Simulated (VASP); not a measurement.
# NbNO3: relaxation of cell and atoms with PBE

NbNO3:

```xyz
10
Lattice="1.9458 -4.3652 0.0000 0.0000 2.6163 -3.9995 5.8693 0.0000 0.0000" Properties=species:S:1:pos:R:3 pbc="T T T"
Nb    0.0000    0.0000    0.0000
Nb    2.9347    1.3081   -1.9998
N     5.3749   -0.2204   -2.9996
N     2.4402   -1.5285   -0.9999
O     6.3206   -2.3419   -2.9996
O     5.3749   -1.5652   -0.9439
O     4.4292    0.6296   -1.0559
O     1.4946    0.5930   -0.9999
O     2.4402   -0.1838   -3.0556
O     3.3859   -2.3785   -2.9437
```

```yaml
Program: VASP 6.6.1
Task: relaxation of cell and atoms
Functional: PBE
Potentials_or_basis: VASP PAW PBE potentials, release 64 (Nb_sv, N, O)
Cutoff: 600 eV
k_mesh: 5 × 5 × 5
Occupations: methfessel-paxton, width 0.0258 eV
Spin: no spin polarisation
Dipole_correction: no
Further_INCAR_settings: ALGO = Normal; EDIFF = 1e-07; IBRION = 2; EDIFFG = -0.03; NSW = 100; ISIF = 3
```

| Item | Value |
| --- | --- |
| Relaxed volume | 10.64 Å³/atom |
| Relaxed cell | a = 4.993 Å, b = 4.993 Å, c = 5.708 Å, α = 90.00°, β = 64.06°, γ = 120.00° |
| Space group after relaxing (to 0.1 Å) | R-3c (No. 167) |
| Energy gained by relaxing | 598.2 meV/atom |
| Ionic steps | 28 |
| Pressure after relaxing | 0.2 GPa |
| Largest force after relaxing | 0.018 eV/Å |
| Band gap on the k mesh | zero (bands 36 and 37 overlap by 0.01 eV) |

Forces in eV/Å, atoms in the order of the input:
```
Nb   0.000  0.000  0.000
Nb   0.000  0.000  0.000
N    0.000  0.000  0.000
N    0.000  0.000  0.000
O   -0.007  0.016  0.000
O    0.000 -0.010  0.015
O    0.007 -0.006 -0.015
O    0.007 -0.016  0.000
O    0.000  0.010 -0.015
O   -0.007  0.006  0.015
```

Stress tensor (GPa, compression positive):
```
 0.09 -0.06 -0.04
-0.06  0.19 -0.02
-0.04 -0.02  0.21
```

The path:
```
step  energy change (eV)  largest force (eV/Å)  pressure (GPa)  volume (Å³)
   1              0.0000                0.7123           35.44       102.47
   2              0.3610                0.3983          -23.66       139.89
   3             -1.5182                0.5899           -1.65       118.22
   4             -1.5202                0.5951           -0.80       117.70
   5             -1.8546                0.6618           -1.09       118.81
   6             -2.3899                0.5960           -2.30       120.84
   7             -2.4803                0.2773           -8.68       122.44
   8             -2.6051                0.4767           -4.69       122.02
   9             -2.6979                0.8979            9.63       112.70
  10             -2.7443                0.7266            3.92       116.05
  11             -2.9503                0.8440            4.00       114.77
  12             -3.7663                1.1441            2.24       111.00
  13             -5.4389                0.2452           -3.29       103.66
  14             -5.2888                0.8176           -2.87       101.24
  15             -5.4624                0.0198           -3.35       103.06
  16             -4.7750                1.3442           16.12        94.61
  17             -5.5113                0.1473            0.09       101.31
  18             -5.5119                0.1706            0.41       101.15
  19             -5.6349                0.1133            1.13       101.96
  20             -5.9102                0.0732            2.66       103.95
  21             -5.4837                0.0664            3.71       106.00
  22             -5.9594                0.1165            2.94       104.60
  23             -5.9619                0.1087            3.11       104.87
  24             -5.8024                0.0579           -9.26       112.05
  25             -5.9764                0.0987            0.01       106.47
  26             -5.9764                0.0989            0.11       106.42
  27             -5.9820                0.0315            0.17       106.36
  28             -5.9821                0.0176            0.16       106.37
```

Final structure:
```xyz
10
Lattice="2.0329 -4.5605 0.0000 0.0000 2.7333 -4.1785 5.7035 -0.1910 -0.1249" Properties=species:S:1:pos:R:3 pbc="T T T"
Nb    0.0000    0.0000    0.0000
Nb    2.8518    1.2712   -2.1517
N     5.2941   -0.3735   -3.2276
N     2.4423   -1.6447   -1.0759
O     6.0251   -2.0134   -3.2276
O     5.2941   -2.1240   -0.5516
O     4.5631    0.2835   -1.7250
O     1.7113   -0.0048   -1.0759
O     2.4423    0.1058   -3.7518
O     3.1733   -2.3017   -2.5784
```

Levels at points of the mesh, in eV from the Fermi level:
```
           k point  band 33  band 34  band 35  band 36  band 37  band 38  band 39  band 40
(0.00, 0.00, 0.00)    -2.06    -1.55    -0.75    -0.02    -0.02     0.06     0.57     0.88
```

Run time: 64 min on 1 thread of Intel(R) Xeon(R) Platinum 8259CL CPU @ 2.50GHz (Skylake/Cascade Lake), with other jobs on the host, peak memory 0.34 GiB.
